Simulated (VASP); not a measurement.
# H2CSO in VASP: further runs, part 4 of 4

VASP 6.6.1. The steps go on from the part before.

### Step 6. Relaxation of the atoms, PBEsol

Contents of INCAR:

```
PREC     = Accurate       # precision mode
ENCUT    = 520            # plane-wave cutoff, eV
EDIFF    = 1E-6           # SCF threshold, eV
ISMEAR   = -1             # smearing method
SIGMA    = 0.02           # smearing width, eV
LREAL    = Auto         
LASPH    = T              # aspherical terms in the spheres
NELM     = 60             # most SCF steps
ALGO     = Normal         # electronic algorithm
ISIF     = 2              # what is computed and relaxed
LWAVE    = F              # write WAVECAR
LCHARG   = F              # write CHGCAR
GGA      = PS             # functional
IBRION   = 2              # ionic algorithm
NSW      = 35             # ionic steps
EDIFFG   = -0.3           # ionic threshold
```

Contents of KPOINTS:

```
regular mesh
0
Gamma
  1 1 1
```

Contents of POSCAR:

```
H2CSO
1.0
    7.9817290000      0.0000000000      0.0000000000
    0.0000000000      7.9817290000      0.0000000000
    0.0000000000      0.0000000000      7.9817290000
O C S H
5 5 5 10
Direct
    0.9176952000      0.2535871000      0.0465576000
    0.6133834000     -0.0450705000      0.5515086000
    0.3997759000      0.7175459000      0.4430381000
    0.0985190000      0.2817379000      0.5889222000
    0.2349957000      0.9321167000      0.7711418000
    0.9451899000      0.3477377000      0.1569634000
    0.5657582000      0.0936562000      0.5687262000
    0.4038539000      0.8386301000      0.3585886000
    0.0713451000      0.3828954000      0.6930301000
    0.0885832000      0.9344038000      0.7903217000
    0.9817010000      0.4727630000      0.3035745000
    0.5025152000      0.2778756000      0.5915901000
    0.4092691000      0.9994213000      0.2464457000
    0.0352600000      0.5172254000      0.8312782000
   -0.1058423000      0.9374408000      0.8157913000
   -0.0017330000      0.8363970000      0.4193422000
    0.0181072000      0.8253445000      0.3298214000
    0.2703770000      0.2888512000      0.2560091000
    0.1855855000      0.2530066000      0.2634468000
    0.3561530000      0.4616724000      0.1456795000
    0.4333961000      0.4270723000      0.1087186000
    0.7599129000      0.7055471000      0.4861719000
    0.7607581000      0.7201421000      0.3949797000
    0.6664200000      0.6244487000      0.9046201000
    0.6736678000      0.5640972000      0.8350865000
```

Potentials or basis: VASP PAW PBE potentials, release 64 (O, C, S, H).

Run with:

```console
$ cat potpaw_PBE.64/O/POTCAR potpaw_PBE.64/C/POTCAR potpaw_PBE.64/S/POTCAR potpaw_PBE.64/H/POTCAR > POTCAR
$ mpirun -np 1 vasp_gam > vasp.out
```

Wall time 11 min (1 thread of Intel Xeon 6975P-C (Granite Rapids), shared host); peak memory 0.54 GiB.

It converged, with:

```
Free energy                  : -135.1039 eV
Energy gained by relaxing    : 44.1 meV/atom
Ionic steps                  : 35
Pressure after relaxing      : 0.6 GPa
Largest force after relaxing : 0.277 eV/Å
```

Forces on the atoms (eV/Å):
```
O   -0.076  0.049 -0.019
O   -0.185 -0.051 -0.081
O    0.015 -0.093  0.205
O    0.009 -0.051  0.038
O    0.086  0.084  0.028
C    0.094 -0.127  0.060
C    0.157  0.096  0.076
C   -0.101 -0.066 -0.117
C   -0.081  0.038 -0.254
C    0.035 -0.027 -0.015
S   -0.002  0.099 -0.043
S   -0.052  0.078 -0.058
S    0.132  0.074 -0.090
S    0.085 -0.213  0.156
S   -0.010  0.023  0.028
H   -0.042  0.014  0.072
H    0.008  0.059 -0.085
H    0.033  0.042 -0.016
H   -0.067 -0.066  0.046
H   -0.060  0.009  0.010
H    0.074 -0.012 -0.030
H   -0.026  0.021  0.110
H   -0.020  0.002 -0.007
H   -0.028  0.057  0.046
H    0.021 -0.039 -0.061
```

Stress tensor (GPa, compression positive):
```
 0.49 -0.17 -0.09
-0.17  1.02  0.18
-0.09  0.18  0.38
```

Step by step:
```
step  energy change (eV)  largest force (eV/Å)  pressure (GPa)
   1              0.0000                1.1099            0.95
   2              0.1975                3.0861            2.93
   3             -0.1087                0.7979            1.60
   4              0.0216                5.3029            2.00
   5             -0.1420                1.2927            1.68
   6             -0.2185                1.1691            1.66
   7             -0.4025                0.8568            1.57
   8             -0.5967                0.5061            1.27
   9             -0.6170                0.9817            1.09
  10             -0.6758                1.9975            0.79
  11             -0.6772                1.6482            0.83
  12             -0.7211                0.5490            0.69
  13             -0.7213                0.6585            0.68
  14             -0.7555                0.5753            0.80
  15             -0.8174                0.5639            1.08
  16             -0.7562                2.1533            1.36
  17             -0.8255                0.8731            1.18
  18             -0.8133                2.2246            0.93
  19             -0.8356                0.4962            1.07
  20             -0.8519                0.3204            0.69
  21             -0.8547                0.4704            0.45
  22             -0.8724                0.4461            0.42
  23             -0.9115                1.2729            0.34
  24             -0.9310                3.2976            0.11
  25             -0.9338                3.2751            0.11
  26             -0.9419                3.2057            0.11
  27             -0.9574                3.0672            0.10
  28             -0.9848                2.7849            0.08
  29             -1.0252                2.2150           -0.02
  30             -1.0430                1.6056           -0.36
  31             -1.0472                1.4747           -0.23
  32             -1.0654                1.0317           -0.06
  33             -1.0830                0.7009            0.35
  34             -1.0916                0.5291            0.42
  35             -1.1015                0.2772            0.63
```

Final structure:
```yaml
crystal:
  lattice:
    - [7.98173, 0.00000, 0.00000]
    - [0.00000, 7.98173, 0.00000]
    - [0.00000, 0.00000, 7.98173]
  atoms:
    - { symbol: O, position: [0.89975, 0.20976, 0.08910] }
    - { symbol: O, position: [0.62132, 0.99373, 0.60809] }
    - { symbol: O, position: [0.36827, 0.69287, 0.43248] }
    - { symbol: O, position: [0.08192, 0.25652, 0.61642] }
    - { symbol: O, position: [0.25166, 0.94382, 0.77158] }
    - { symbol: C, position: [0.90891, 0.34248, 0.15185] }
    - { symbol: C, position: [0.57548, 0.13318, 0.59976] }
    - { symbol: C, position: [0.39074, 0.78916, 0.32411] }
    - { symbol: C, position: [0.08332, 0.38056, 0.69548] }
    - { symbol: C, position: [0.10698, 0.93549, 0.79674] }
    - { symbol: S, position: [0.92388, 0.51546, 0.23946] }
    - { symbol: S, position: [0.52087, 0.31984, 0.59114] }
    - { symbol: S, position: [0.41481, 0.91345, 0.17627] }
    - { symbol: S, position: [0.07790, 0.54911, 0.79231] }
    - { symbol: S, position: [0.91581, 0.91945, 0.82826] }
    - { symbol: H, position: [0.01549, 0.86316, 0.41438] }
    - { symbol: H, position: [0.04631, 0.85816, 0.32459] }
    - { symbol: H, position: [0.27271, 0.27450, 0.27002] }
    - { symbol: H, position: [0.20155, 0.21693, 0.29417] }
    - { symbol: H, position: [0.37784, 0.48882, 0.12545] }
    - { symbol: H, position: [0.45860, 0.45565, 0.08825] }
    - { symbol: H, position: [0.72437, 0.69929, 0.51062] }
    - { symbol: H, position: [0.73084, 0.70683, 0.41634] }
    - { symbol: H, position: [0.64867, 0.62685, 0.90649] }
    - { symbol: H, position: [0.66664, 0.56346, 0.83801] }
```

Levels at points of the mesh, in eV from the Fermi level:
| k point | band 41 | band 42 | band 43 | band 44 | band 45 | band 46 | band 47 | band 48 | band 49 | band 50 |
| --- | --- | --- | --- | --- | --- | --- | --- | --- | --- | --- |
| (0.00, 0.00, 0.00) | -0.87 | -0.87 | -0.72 | -0.62 | -0.49 | 4.22 | 4.31 | 4.46 | 4.47 | 4.54 |

Caveat: the k points lie up to 0.79 Å⁻¹ apart; the PAW data sets were made with another functional, which shifts forces and pressure a little; the relaxation stopped at a loose force limit of 0.3 eV/Å, so its end isn't a converged minimum.

### Step 7. Overview

```tsv
task	cell	pressure (GPa)	largest force (eV/Å)
single point	as given, atomic positions A	0.1	1.06
single point	as given, atomic positions B	1.1	3.48
single point	as given, atomic positions C	0.0	3.12
single point	as given, atomic positions D	1.8	5.41
relaxation of the atoms	atoms relaxed, atomic positions E	0.6	0.28
```

Alike in all rows: level PBEsol; potentials or basis VASP PAW PBE potentials, release 64 (O, C, S, H); no spin polarisation; k mesh 1 × 1 × 1; cutoff (eV) 520; smearing fermi-dirac 0.02 eV.

Caveats: all runs use coarse meshes; the PAW data sets were made with another functional, which shifts forces and pressure a little; the relaxation stopped at a loose force limit of 0.3 eV/Å, so its end isn't a converged minimum (at least some runs).

Total energies depend on the potentials used, so only differences within one code and one set of settings carry meaning.
